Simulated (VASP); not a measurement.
# W (Im-3m) in VASP: single point with PBE

Aim: the single point of W with PBE.

All numbers are computed with VASP 6.6.1; they aren't measurements. Logs are shortened: lines on timing, memory, paths and dates and some standing lists are left out, and cuts for length are marked.

### 1 The cell of the first run

It takes space group Im-3m (No. 229, cubic). The conventional cell has a = 3.185 Å, b = 3.185 Å, c = 3.185 Å, α = 90.00°, β = 90.00°, γ = 90.00°. W (site symmetry m-3m) has 14 W at 2.76 to 3.19 Å within 3.6 Å.

### 2 Single point, PBE

INCAR

```
SYSTEM = W
  PREC = Accurate
  ENCUT = 500
  EDIFF = 1E-6
  ISMEAR = 0
  SIGMA = 0.1
  LREAL = .False.
  LASPH = .True.
  NELM = 120
  ALGO = Normal
  ISIF = 2
  LWAVE = .False.
  LCHARG = .False.
  GGA = PE
  NBANDS = 13
  GGA_COMPAT = .False.
```

KPOINTS

```
regular mesh
0
Gamma
  8 8 8
  0 0 0
```

POSCAR

```
W
1.0
   -1.5925604100      1.5925604100      1.5925604100
    1.5925604100     -1.5925604100      1.5925604100
    1.5925604100      1.5925604100     -1.5925604100
W
1
Direct
    0.0000000000      0.0000000000      0.0000000000
```

Potentials or basis: VASP PAW PBE potentials, release 64 (W_sv).

Started as:

```
> cat potpaw_PBE.64/W_sv/POTCAR > POTCAR
> mpirun -np 1 vasp_std > vasp.out
```

OUTCAR:

```text
SYSTEM = W
   PREC = Accurate
   ENCUT = 500
   EDIFF = 1E-6
   ISMEAR = 0
   LREAL = .False.
   LASPH = .True.
   NELM = 120
   ISIF = 2
   GGA = PE

 ion  position               nearest neighbor table
   1  0.000  0.000  0.000-

  LATTYP: Found a body centered cubic cell.
 ALAT       =     3.1851208200

  Lattice vectors:

 A1 = (  -1.5925604100,   1.5925604100,   1.5925604100)
 A2 = (   1.5925604100,  -1.5925604100,   1.5925604100)
 A3 = (   1.5925604100,   1.5925604100,  -1.5925604100)

Analysis of symmetry for initial positions (statically):
=====================================================================
 Subroutine PRICEL returns:
 Original cell was already a primitive cell.

 Routine SETGRP: Setting up the symmetry group for a
 body centered cubic supercell.

 Subroutine GETGRP returns: Found 48 space group operations
 (whereof 48 operations were pure point group operations)
 out of a pool of 48 trial point group operations.

The static configuration has the point symmetry O_h .

Analysis of symmetry for dynamics (positions and initial velocities):
=====================================================================
 Subroutine PRICEL returns:
 Original cell was already a primitive cell.

 Routine SETGRP: Setting up the symmetry group for a
 body centered cubic supercell.

 Subroutine GETGRP returns: Found 48 space group operations
 (whereof 48 operations were pure point group operations)
 out of a pool of 48 trial point group operations.

The dynamic configuration has the point symmetry O_h .

 Subroutine INISYM returns: Found 48 space group operations
 (whereof 48 operations are pure point group operations),
 and found     1 'primitive' translations

----------------------------------------------------------------------------------------

                                     Primitive cell

  volume of cell :      16.1565

  direct lattice vectors                    reciprocal lattice vectors
    -1.592560410  1.592560410  1.592560410     0.000000000  0.313959833  0.313959833
     1.592560410 -1.592560410  1.592560410     0.313959833  0.000000000  0.313959833
     1.592560410  1.592560410 -1.592560410     0.313959833  0.313959833  0.000000000

  length of vectors
     2.758395544  2.758395544  2.758395544     0.444006254  0.444006254  0.444006254

  position of ions in fractional coordinates (direct lattice)
[... 83 lines left out ...]
   ISIF   =      2    stress and relaxation
   ISYM   =      2    0-nonsym 1-usesym 2-fastsym
   POTIM  = 0.5000    time-step for ionic-motion
   TEBEG  =    0.0;   TEEND  =   0.0 temperature during run
   PSTRESS=    0.0 pullay stress
   NELECT =      14.0000    total number of electrons
   NUPDOWN=      -1.0000    fix difference up-down
   EMIN   =  10.00;   EMAX   =-10.00  energy-range for DOS
   EFERMI =   0.00;   METHOD = LEGACY
   ISMEAR =     0;   SIGMA  =   0.10  broadening in eV -4-tet -1-fermi 0-gaus
   EFERMI_NEDOS =   21; number of points for ismear=-14 and -15
   IALGO  =     38    algorithm
   IMIX   =      4    mixing-type and parameters
     AMIX     =   0.40;   BMIX     =  1.00
     AMIX_MAG =   1.60;   BMIX_MAG =  1.00
  volume/ion in A,a.u.               =      16.16       109.03
  Fermi-wavevector in a.u.,A,eV,Ry     =   1.560756  2.949401 33.143226  2.435958
  Thomas-Fermi vector in A             =   2.663921
   LORBIT       =      0    0 simple, 1 ext, 2 COOP (PROOUT), +10 PAW based schemes
   GGA     = PE    functional components
   LHFCALC =     F    Hartree Fock is set to
   AEXX    =    0.0000 exact exchange contribution
   IVDW    =     0    specifies the selected vdW correction
   LEPSILON=     F    determine dielectric tensor
   LRPA    =     F    only Hartree local field effects (RPA)
 non-spin polarized calculation
 Gauss-broadening in eV      SIGMA  =   0.10
  energy-cutoff  :      500.00
  volume of cell :       16.16
 maximum number of plane-waves:       427
   NGX =  9   NGY =  9   NGZ =  9

 number of electron      14.0000000 magnetization

 Free energy of the ion-electron system (eV)
  ---------------------------------------------------
  ext. energy  EPLUGINS =         0.00000000
  ---------------------------------------------------
  free energy    TOTEN  =       -12.95600915 eV

  energy without entropy =      -12.95600752  energy(sigma->0) =      -12.95600833

 E-fermi :  10.9628     XC(G=0): -13.5327

 val. band max:       10.6806740985   @ k =   0.1250   0.0000   0.0000
 cond. band min:      11.2481553726   @ k =  -0.2500   0.2500   0.1250
 fundamental gap:      0.5674812741
 Fermi energy:        10.9627613518

 k-point     1 :       0.0000    0.0000    0.0000
  band No.  band energies     occupation
      1     -63.0353      2.00000
      2     -26.6248      2.00000
      3     -26.6248      2.00000
      4     -26.6248      2.00000
      5       1.6386      2.00000
      6       9.9759      2.00000
      7       9.9759      2.00000
      8       9.9759      2.00000
      9      13.3878      0.00000
     10      13.3878      0.00000
     11      25.6425      0.00000
     12      25.6425      0.00000
     13      25.6425      0.00000
[... 354 lines left out ...]
  band No.  band energies     occupation
      1     -62.8822      2.00000
      2     -27.5286      2.00000
      3     -27.1911      2.00000
      4     -27.0775      2.00000
      5       6.7048      2.00000
      6       7.4410      2.00000
      7      10.6581      1.99998
      8      11.4354      0.00000
      9      14.8109      0.00000
     10      15.4388      0.00000
     11      24.6007      0.00000
     12      27.0651      0.00000
     13      28.2472      0.00000

 [... further k-points ...]

------------------------ aborting loop because EDIFF is reached ----------------------------------------

  FORCE on cell =-STRESS in cart. coord.  units (eV):
  Direction    XX          YY          ZZ          XY          YZ          ZX
  --------------------------------------------------------------------------------------
  -------------------------------------------------------------------------------------
  Total        0.0391539      0.0391539      0.0391539      0.0000000     -0.0000000      0.0000000
  in kB        3.8827383      3.8827383      3.8827383      0.0000000     -0.0000000      0.0000000
  external PRESSURE =       3.8827383 kB  Pullay stress =       0.0000000 kB

 VOLUME and BASIS-vectors are now :
 -----------------------------------------------------------------------------
  energy-cutoff  :      500.00
  volume of cell :       16.16
      direct lattice vectors                 reciprocal lattice vectors
    -1.592560410  1.592560410  1.592560410     0.000000000  0.313959833  0.313959833
     1.592560410 -1.592560410  1.592560410     0.313959833  0.000000000  0.313959833
     1.592560410  1.592560410 -1.592560410     0.313959833  0.313959833  0.000000000

 POSITION                                       TOTAL-FORCE (eV/Angst)
 -----------------------------------------------------------------------------------
      0.00000      0.00000      0.00000        -0.000000     -0.000000     -0.000000
 -----------------------------------------------------------------------------------
    total drift:                                0.000000     -0.000000      0.000000

  FREE ENERGIE OF THE ION-ELECTRON SYSTEM (eV)
  ---------------------------------------------------
  free  energy   TOTEN  =       -12.9560091480 eV

  energy  without entropy=      -12.9560075202  energy(sigma->0) =      -12.95600833
```

OSZICAR:

```text
N       E                     dE             d eps       ncg     rms          rms(c)
DAV:   1     0.798475661683E+02    0.79848E+02   -0.74961E+03   754   0.121E+03
DAV:   2    -0.119468680762E+02   -0.91794E+02   -0.87401E+02   864   0.305E+02
DAV:   3    -0.135712655441E+02   -0.16244E+01   -0.16201E+01   809   0.393E+01
DAV:   4    -0.135774455631E+02   -0.61800E-02   -0.61799E-02   834   0.272E+00
DAV:   5    -0.135774964671E+02   -0.50904E-04   -0.50903E-04   829   0.232E-01    0.202E+01
DAV:   6    -0.130895531936E+02    0.48794E+00   -0.41348E-01   769   0.858E+00    0.801E+00
DAV:   7    -0.129602612550E+02    0.12929E+00   -0.21949E-01   819   0.595E+00    0.703E-01
DAV:   8    -0.129560048756E+02    0.42564E-02   -0.40680E-03   774   0.813E-01    0.823E-02
DAV:   9    -0.129560142206E+02   -0.93450E-05   -0.71945E-05   839   0.103E-01    0.545E-02
DAV:  10    -0.129560085457E+02    0.56749E-05   -0.13547E-05   829   0.516E-02    0.916E-03
DAV:  11    -0.129560091480E+02   -0.60230E-06   -0.24015E-07   517   0.572E-03
   1 F= -.12956009E+02 E0= -.12956008E+02  d E =-.162780E-05
```

stdout:

```text
POSCAR found type information on POSCAR W
 POSCAR found :  1 types and       1 ions
 scaLAPACK will be used
 LDA part: xc-table for (Slater+PW92), standard interpolation
 POSCAR, INCAR and KPOINTS ok, starting setup
 FFT: planning ... GRIDC
 FFT: planning ... GRID_SOFT
 FFT: planning ... GRID
 WAVECAR not read
 entering main loop
```

Wall time 5.1 s (1 thread of Intel Xeon 8481C, shared host); peak memory 0.12 GiB.

What came out:

```
Free energy            : -12.9560 eV
Pressure               : 0.4 GPa
Band gap on the k mesh : zero (bands 7 and 8 overlap by 6.23 eV)
```

Caveat: spin-orbit coupling is left out, which moves the levels of the heavy elements.

The gap in the log of VASP goes by the Fermi energy; the results here count the filled bands.